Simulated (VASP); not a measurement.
# Cs (I4/mmm) in VASP: further runs

Runs on Cs. Level: PBE. Tasks: single point.

Program: VASP 6.6.1. These are calculated values, not measurements. Logs are shortened: lines on timing, memory, paths and dates and some standing lists are left out, and cuts for length are marked.

### 1 The cell of the first run

Symmetry: I4/mmm, No. 139, tetragonal system. The conventional cell has a = 5.426 Å, b = 5.426 Å, c = 8.084 Å, α = 90.00°, β = 90.00°, γ = 90.00°.

### 2 Single point, PBE

INCAR

```
SYSTEM = Cs
PREC = Accurate ; ENCUT = 500
EDIFF = 1E-6 ; ISMEAR = -1
SIGMA = 0.1 ; LREAL = .FALSE.
LASPH = .TRUE. ; NELM = 120
ALGO = Normal ; ISIF = 2
LWAVE = .FALSE. ; LCHARG = .FALSE.
GGA = PE ; NBANDS = 10
GGA_COMPAT = .FALSE.
```

KPOINTS

```
regular mesh
0
G
  6 6 6
  0 0 0
```

POSCAR

```
Cs
1.0
   -2.7129077219      2.7129077219      4.0418640976
    2.7129077219     -2.7129077219      4.0418640976
    2.7129077219      2.7129077219     -4.0418640976
Cs
1
Direct
    0.0000000000      0.0000000000      0.0000000000
```

Potentials or basis: VASP PAW PBE potentials, release 64 (Cs_sv).

Started as:

```bash
> cat potpaw_PBE.64/Cs_sv/POTCAR > POTCAR
> mpirun -np 1 vasp_std > vasp.out
```

OUTCAR:

```text
SYSTEM = Cs
   PREC = Accurate
   ENCUT = 500
   EDIFF = 1E-6
   ISMEAR = -1
   LREAL = .FALSE.
   LASPH = .TRUE.
   NELM = 120
   ISIF = 2
   GGA = PE

 ion  position               nearest neighbor table
   1  0.000  0.000  0.000-

  LATTYP: Found a body centered tetragonal cell.
 ALAT       =     5.4258154438
 C/A-ratio  =     1.4898642018

  Lattice vectors:

 A1 = (  -2.7129077219,   2.7129077219,   4.0418640976)
 A2 = (   2.7129077219,  -2.7129077219,   4.0418640976)
 A3 = (   2.7129077219,   2.7129077219,  -4.0418640976)

Analysis of symmetry for initial positions (statically):
=====================================================================
 Subroutine PRICEL returns:
 Original cell was already a primitive cell.

 Routine SETGRP: Setting up the symmetry group for a
 body centered tetragonal supercell.

 Subroutine GETGRP returns: Found 16 space group operations
 (whereof 16 operations were pure point group operations)
 out of a pool of 16 trial point group operations.

The static configuration has the point symmetry D_4h.

Analysis of symmetry for dynamics (positions and initial velocities):
=====================================================================
 Subroutine PRICEL returns:
 Original cell was already a primitive cell.

 Routine SETGRP: Setting up the symmetry group for a
 body centered tetragonal supercell.

 Subroutine GETGRP returns: Found 16 space group operations
 (whereof 16 operations were pure point group operations)
 out of a pool of 16 trial point group operations.

The dynamic configuration has the point symmetry D_4h.

 Subroutine INISYM returns: Found 16 space group operations
 (whereof 16 operations are pure point group operations),
 and found     1 'primitive' translations

----------------------------------------------------------------------------------------

                                     Primitive cell

  volume of cell :     118.9903

  direct lattice vectors                    reciprocal lattice vectors
    -2.712907722  2.712907722  4.041864098     0.000000000  0.184304094  0.123705297
     2.712907722 -2.712907722  4.041864098     0.184304094  0.000000000  0.123705297
     2.712907722  2.712907722 -4.041864098     0.184304094  0.184304094  0.000000000

  length of vectors
     5.572827110  5.572827110  5.572827110     0.221970718  0.221970718  0.260645349

  position of ions in fractional coordinates (direct lattice)
     0.000000000  0.000000000  0.000000000

  ion indices of the primitive-cell ions
   primitive index   ion index
                 1           1

----------------------------------------------------------------------------------------

 KPOINTS: regular mesh

Automatic generation of k-mesh.
 Grid dimensions read from file:
 generate k-points for:    6    6    6

 Generating k-lattice:

  Cartesian coordinates                     Fractional coordinates (reciprocal lattice)
     0.000000000  0.030717349  0.020617550     0.166666667  0.000000000 -0.000000000
     0.030717349  0.000000000  0.020617550     0.000000000  0.166666667 -0.000000000
     0.030717349  0.030717349  0.000000000     0.000000000  0.000000000  0.166666667

  Length of vectors
     0.036995120  0.036995120  0.043440892

  Shift w.r.t. Gamma in fractional coordinates (k-lattice)
     0.000000000  0.000000000  0.000000000

 Subroutine IBZKPT returns following result:
 ===========================================

 Found     30 irreducible k-points:

 Following reciprocal coordinates:
            Coordinates               Weight
  0.000000  0.000000  0.000000      1.000000
  0.166667  0.000000  0.000000      8.000000
  0.333333 -0.000000  0.000000      8.000000
  0.500000 -0.000000  0.000000      4.000000
  0.166667  0.166667  0.000000      8.000000
  0.333333  0.166667  0.000000     16.000000
[... 16 lines left out ...]
 -0.333333 -0.333333  0.166667      8.000000
 -0.166667 -0.333333  0.166667      8.000000
 [... further k-points ...]
   k-points           NKPTS =     30   k-points in BZ     NKDIM =     30   number of bands    NBANDS=     10
   number of dos      NEDOS =    301   number of ions     NIONS =      1
   total plane-waves  NPLWV =  74088
   dimension x,y,z NGX =    42 NGY =   42 NGZ =   42
   dimension x,y,z NGXF=    84 NGYF=   84 NGZF=   84
   ions per type =               1
   NGX,Y,Z   is equivalent  to a cutoff of  12.53, 12.53, 12.53 a.u.
   NGXF,Y,Z  is equivalent  to a cutoff of  25.06, 25.06, 25.06 a.u.
 SYSTEM =  Cs
   PREC   = accura    normal or accurate (medium, high low for compatibility)
   ISTART =      0    job   : 0-new  1-cont  2-samecut
   ICHARG =      2    charge: 1-file 2-atom 10-const
   ISPIN  =      1    spin polarized calculation?
   LNONCOLLINEAR =      F non collinear calculations
   LSORBIT =      F    spin-orbit coupling
   LASPH  =      T    aspherical Exc in radial PAW
   ENCUT  =  500.0 eV  36.75 Ry    6.06 a.u.  10.16 10.16 10.16*2*pi/ulx,y,z
   NELM   =    120;   NELMIN=  2; NELMDL= -5     # of ELM steps
   EDIFF  = 0.1E-05   stopping-criterion for ELM
   LREAL  =      F    real-space projection
   EDIFFG = 0.1E-04   stopping-criterion for IOM
   NSW    =      0    number of steps for IOM
   IBRION =     -1    ionic relax: 0-MD 1-quasi-New 2-CG
   NFREE  =      0    steps in history (QN), initial steepest desc. (CG)
   ISIF   =      2    stress and relaxation
   ISYM   =      2    0-nonsym 1-usesym 2-fastsym
   POTIM  = 0.5000    time-step for ionic-motion
   TEBEG  =    0.0;   TEEND  =   0.0 temperature during run
   PSTRESS=    0.0 pullay stress
   NELECT =       9.0000    total number of electrons
   NUPDOWN=      -1.0000    fix difference up-down
   EMIN   =  10.00;   EMAX   =-10.00  energy-range for DOS
   EFERMI =   0.00;   METHOD = LEGACY
   ISMEAR =    -1;   SIGMA  =   0.10  broadening in eV -4-tet -1-fermi 0-gaus
   EFERMI_NEDOS =   21; number of points for ismear=-14 and -15
   IALGO  =     38    algorithm
   IMIX   =      4    mixing-type and parameters
     AMIX     =   0.40;   BMIX     =  1.00
     AMIX_MAG =   1.60;   BMIX_MAG =  1.00
  volume/ion in A,a.u.               =     118.99       802.99
  Fermi-wavevector in a.u.,A,eV,Ry     =   0.692338  1.308330  6.521714  0.479332
  Thomas-Fermi vector in A             =   1.774243
   LORBIT       =      0    0 simple, 1 ext, 2 COOP (PROOUT), +10 PAW based schemes
   GGA     = PE    functional components
   LHFCALC =     F    Hartree Fock is set to
   AEXX    =    0.0000 exact exchange contribution
   IVDW    =     0    specifies the selected vdW correction
   LEPSILON=     F    determine dielectric tensor
   LRPA    =     F    only Hartree local field effects (RPA)
 non-spin polarized calculation
  energy-cutoff  :      500.00
  volume of cell :      118.99
 maximum number of plane-waves:      3042
 NGX is ok and might be reduce to    42

 number of electron       8.9999999 magnetization

 Free energy of the ion-electron system (eV)
  ---------------------------------------------------
  ext. energy  EPLUGINS =         0.00000000
  ---------------------------------------------------
  free energy    TOTEN  =        -0.86606109 eV

  energy without entropy =       -0.81824099  energy(sigma->0) =       -0.84215104

 E-fermi :   0.3546     XC(G=0):  -5.3207

 val. band max:        0.3529854086   @ k =  -0.3333   0.3333   0.1667
 cond. band min:       0.4350632603   @ k =  -0.1667   0.5000   0.1667
 fundamental gap:      0.0820778517
 Fermi energy:         0.3546322899

 k-point     1 :       0.0000    0.0000    0.0000
  band No.  band energies     occupation
      1     -23.5004      2.00000
      2     -10.2511      2.00000
      3     -10.2494      2.00000
      4     -10.2494      2.00000
      5      -1.2734      2.00000
      6       2.6949      0.00000
      7       2.8624      0.00000
      8       2.8624      0.00000
      9       3.6739      0.00000
     10       4.0073      0.00000

 k-point     2 :       0.1667    0.0000    0.0000
  band No.  band energies     occupation
      1     -23.4991      2.00000
      2     -10.2810      2.00000
      3     -10.2559      2.00000
      4     -10.2525      2.00000
      5      -0.9982      2.00000
      6       2.3459      0.00000
      7       2.8254      0.00000
      8       2.9744      0.00000
      9       3.5717      0.00000
     10       3.7996      0.00000

 k-point     3 :       0.3333   -0.0000    0.0000
  band No.  band energies     occupation
      1     -23.4965      2.00000
      2     -10.3416      2.00000
      3     -10.2663      2.00000
      4     -10.2585      2.00000
      5      -0.2819      1.99657
      6       1.6314      0.00001
      7       2.6733      0.00000
      8       2.9013      0.00000
      9       4.0291      0.00000
     10       4.0576      0.00000

 k-point     4 :       0.5000   -0.0000    0.0000
  band No.  band energies     occupation
      1     -23.4952      2.00000
      2     -10.3712      2.00000
      3     -10.2715      2.00000
      4     -10.2615      2.00000
      5       0.3527      1.00958
      6       1.1056      0.00110
      7       2.5485      0.00000
      8       2.7793      0.00000
      9       4.5529      0.00000
     10       4.6211      0.00000
[... 222 lines left out ...]
 k-point    22 :      -0.1667    0.5000    0.1667
  band No.  band energies     occupation
      1     -23.4950      2.00000
      2     -10.3564      2.00000
      3     -10.2880      2.00000
      4     -10.2678      2.00000
      5       0.4351      0.61821
      6       1.2419      0.00028
      7       2.1557      0.00000
      8       2.9987      0.00000
      9       4.1232      0.00000
     10       4.6087      0.00000

 k-point    23 :      -0.3333   -0.3333    0.1667
  band No.  band energies     occupation
      1     -23.4952      2.00000
      2     -10.3359      2.00000
      3     -10.2957      2.00000
      4     -10.2770      2.00000
      5       0.2477      1.48889
      6       1.6967      0.00000
      7       1.8213      0.00000
      8       3.1418      0.00000
      9       3.7883      0.00000
     10       4.5819      0.00000

 k-point    24 :      -0.1667   -0.3333    0.1667
  band No.  band energies     occupation
      1     -23.4969      2.00000
      2     -10.3207      2.00000
      3     -10.2720      2.00000
      4     -10.2664      2.00000
      5      -0.3758      1.99866
      6       1.8370      0.00000
      7       2.3474      0.00000
      8       3.1490      0.00000
      9       3.5318      0.00000
     10       4.3200      0.00000

 [... further k-points ...]

------------------------ aborting loop because EDIFF is reached ----------------------------------------

  FORCE on cell =-STRESS in cart. coord.  units (eV):
  Direction    XX          YY          ZZ          XY          YZ          ZX
  --------------------------------------------------------------------------------------
  -------------------------------------------------------------------------------------
  Total       -0.0089144     -0.0089144     -0.0255929      0.0000000      0.0000000      0.0000000
  in kB       -0.1200307     -0.1200307     -0.3446027      0.0000000      0.0000000      0.0000000
  external PRESSURE =      -0.1948880 kB  Pullay stress =       0.0000000 kB

 VOLUME and BASIS-vectors are now :
 -----------------------------------------------------------------------------
  energy-cutoff  :      500.00
  volume of cell :      118.99
      direct lattice vectors                 reciprocal lattice vectors
    -2.712907722  2.712907722  4.041864098     0.000000000  0.184304094  0.123705297
     2.712907722 -2.712907722  4.041864098     0.184304094  0.000000000  0.123705297
     2.712907722  2.712907722 -4.041864098     0.184304094  0.184304094  0.000000000

 POSITION                                       TOTAL-FORCE (eV/Angst)
 -----------------------------------------------------------------------------------
      0.00000      0.00000      0.00000        -0.000000      0.000000      0.000000
 -----------------------------------------------------------------------------------
    total drift:                                0.000000      0.000000      0.000000

  FREE ENERGIE OF THE ION-ELECTRON SYSTEM (eV)
  ---------------------------------------------------
  free  energy   TOTEN  =        -0.8660610905 eV

  energy  without entropy=       -0.8182409920  energy(sigma->0) =       -0.84215104
```

Run time: 30 s. Hardware: 1 thread of AMD EPYC 7R13 (Zen 3), shared host; peak memory 0.22 GiB.

Results:

* Free energy: -0.8661 eV
* Pressure: 0.0 GPa
* Band gap on the k mesh: zero (an odd number of electrons rules out a gap without spin polarisation)

Levels at points of the mesh, in eV from the Fermi level:
```csv
k point,band 3,band 4,band 5,band 6,band 7,band 8
"(0.00, 0.00, 0.00)",-10.60,-10.60,-1.63,2.34,2.51,2.51
"(0.50, 0.00, 0.00)",-10.63,-10.62,0.00,0.75,2.19,2.42
"(0.50, 0.50, 0.00)",-10.66,-10.65,0.34,1.05,1.49,3.79
"(0.50, 0.50, 0.50)",-10.64,-10.64,0.24,1.14,1.22,4.10
```

Caveat: spin-orbit coupling is left out, which moves the levels of the heavy elements.

### 3 Single point, PBE

This run uses another cell than the first one, of 133.86 Å³/atom.

INCAR

```
SYSTEM = Cs
  PREC = Accurate
  ENCUT = 500
  EDIFF = 1E-6
  ISMEAR = -1
  SIGMA = 0.1
  LREAL = .False.
  LASPH = .True.
  NELM = 120
  ALGO = Normal
  ISIF = 2
  LWAVE = .False.
  LCHARG = .False.
  GGA = PE
  NBANDS = 10
  GGA_COMPAT = .False.
```

KPOINTS

```
regular mesh
0
Gamma
  6 6 6
  0 0 0
```

POSCAR

```
Cs
1.0
   -2.8215377329      2.8215377329      4.2037080622
    2.8215377329     -2.8215377329      4.2037080622
    2.8215377329      2.8215377329     -4.2037080622
Cs
1
Direct
    0.0000000000      0.0000000000      0.0000000000
```

Potentials or basis: VASP PAW PBE potentials, release 64 (Cs_sv).

Started as:

```bash
> cat potpaw_PBE.64/Cs_sv/POTCAR > POTCAR
> mpirun -np 1 vasp_std > vasp.out
```

It took 29 s on 1 thread of AMD EPYC 7R13 (Zen 3), shared host; peak memory 0.21 GiB.

Results (log left out):

* Free energy: -0.8559 eV
* Pressure: -0.2 GPa
* Band gap on the k mesh: zero (an odd number of electrons rules out a gap without spin polarisation)

Levels at points of the mesh, in eV from the Fermi level:
```
           k point  band 2  band 3  band 4  band 5  band 6  band 7  band 8  band 9
(0.00, 0.00, 0.00)  -10.69  -10.69  -10.69   -1.51    2.28    2.44    2.44    3.16
(0.50, 0.00, 0.00)  -10.77  -10.70  -10.70    0.03    0.67    2.15    2.36    3.95
(0.50, 0.50, 0.00)  -10.76  -10.73  -10.72    0.41    1.11    1.33    3.49    3.59
(0.50, 0.50, 0.50)  -10.76  -10.71  -10.71    0.30    1.08    1.19    3.69    3.77
```

Caveat: spin-orbit coupling is left out, which moves the levels of the heavy elements.

### 4 Single point, PBE

This run uses another cell than the first one, of 138.82 Å³/atom.

INCAR

```
PREC     = Accurate       # precision mode
ENCUT    = 500            # plane-wave cutoff, eV
EDIFF    = 1E-6           # SCF threshold, eV
ISMEAR   = -1             # smearing method
SIGMA    = 0.1            # smearing width, eV
LREAL    = False          # projectors in reciprocal space
LASPH    = True           # aspherical terms in the spheres
NELM     = 120            # most SCF steps
ALGO     = Normal         # electronic algorithm
ISIF     = 2              # what is computed and relaxed
LWAVE    = False          # write WAVECAR
LCHARG   = False          # write CHGCAR
GGA      = PE             # functional
NBANDS   = 10             # bands
GGA_COMPAT= False
```

KPOINTS

```
Automatic mesh
0
Gamma
  6 6 6
```

POSCAR

```
Cs
1.0
   -2.8559501211      2.8559501211      4.2549778475
    2.8559501211     -2.8559501211      4.2549778475
    2.8559501211      2.8559501211     -4.2549778475
Cs
1
Direct
    0.0000000000      0.0000000000      0.0000000000
```

Started as:

```bash
> cat potpaw_PBE.64/Cs_sv/POTCAR > POTCAR
> mpirun -np 1 vasp_std > vasp.out
```

Run time: 43 s. Hardware: 1 thread of AMD EPYC 7R13 (Zen 3), shared host; peak memory 0.27 GiB.

Results (log left out):

```
Free energy            : -0.8494 eV
Pressure               : -0.2 GPa
Band gap on the k mesh : zero (an odd number of electrons rules out a gap without spin polarisation)
```

Levels at points of the mesh, in eV from the Fermi level:
```csv
k point,band 1,band 2,band 3,band 4,band 5,band 6,band 7,band 8,band 9,band 10
"(0.00, 0.00, 0.00)",-23.95,-10.72,-10.72,-10.72,-1.47,2.26,2.41,2.41,3.12,3.40
"(0.50, 0.00, 0.00)",-23.95,-10.79,-10.73,-10.72,0.04,0.64,2.14,2.34,3.85,3.87
"(0.50, 0.50, 0.00)",-23.95,-10.78,-10.75,-10.74,0.43,1.12,1.28,3.41,3.49,3.52
"(0.50, 0.50, 0.50)",-23.95,-10.78,-10.74,-10.74,0.32,1.04,1.20,3.56,3.67,3.67
```

Caveat: spin-orbit coupling is left out, which moves the levels of the heavy elements.

### 5 Overview

```tsv
cell	gap on the mesh (eV)	pressure (GPa)
a = 5.573 Å, angles 121.7, 121.7, 87.0°, 1 atom	none	0.0
a = 5.796 Å, angles 121.7, 121.7, 87.0°, 1 atom	none	-0.2
a = 5.867 Å, angles 121.7, 121.7, 87.0°, 1 atom	none	-0.2
```

Alike in all rows: task single point; level PBE; potentials or basis VASP PAW PBE potentials, release 64 (Cs_sv); no spin polarisation; k mesh 6 × 6 × 6; cutoff (eV) 500; smearing fermi-dirac 0.1 eV.

Caveats: spin-orbit coupling is left out, which moves the levels of the heavy elements.

Total energies depend on the potentials used, so only differences within one code and one set of settings carry meaning.

The gap in the log of VASP goes by the Fermi energy; the results here count the filled bands.